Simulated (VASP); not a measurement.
Input of a VASP 6.6.1 run:

INCAR

```
PREC = Accurate ; ENCUT = 520
EDIFF = 1E-7 ; ISMEAR = -1
SIGMA = 0.1 ; LREAL = False
LASPH = True ; NELM = 60
ALGO = Normal ; ISIF = 2
LWAVE = False ; LCHARG = True
GGA = RE ; LELF = True
LVHAR = True ; NBANDS = 20
```

The input KPOINTS:

```
regular mesh
0
Gamma
  16 16 9
```

File POSCAR:

```
Mn
1.0
    2.4953558020      0.0000000000      0.0000000000
   -1.2476779010      2.1610415160      0.0000000000
    0.0000000000      0.0000000000      4.0340075083
Mn
2
Direct
    0.3333333333      0.6666666667      0.2500000000
    0.6666666667      0.3333333333      0.7500000000
```

Potentials or basis: VASP PAW PBE potentials, release 64 (Mn_pv).

Run with:

```console
$ cat potpaw_PBE.64/Mn_pv/POTCAR > POTCAR
$ mpirun -np 1 vasp_std > vasp.out
```

Problem. What does it give for the band gap on the k mesh?

Solution. Zero (band 13 reaches 11.26 eV, above the bottom of band 14 at 9.34 eV).

Problem. What does it give for the pressure?

Solution. 0.0 GPa.

Stress tensor (GPa, compression positive):
```
 0.09  0.00  0.00
 0.00  0.09  0.00
 0.00  0.00 -0.05
```

Caveat: the PAW data sets were made with another functional, which shifts forces and pressure a little; the run has no spin polarisation. Spin polarisation is off, so any magnetic state and its effect on volume and gap are missing.

The revPBE single point behind this (2 atoms in its input) took 32 s (wall time) on one MPI rank of AMD EPYC 9R45 (Zen 5). The host was shared, so the time is rough.
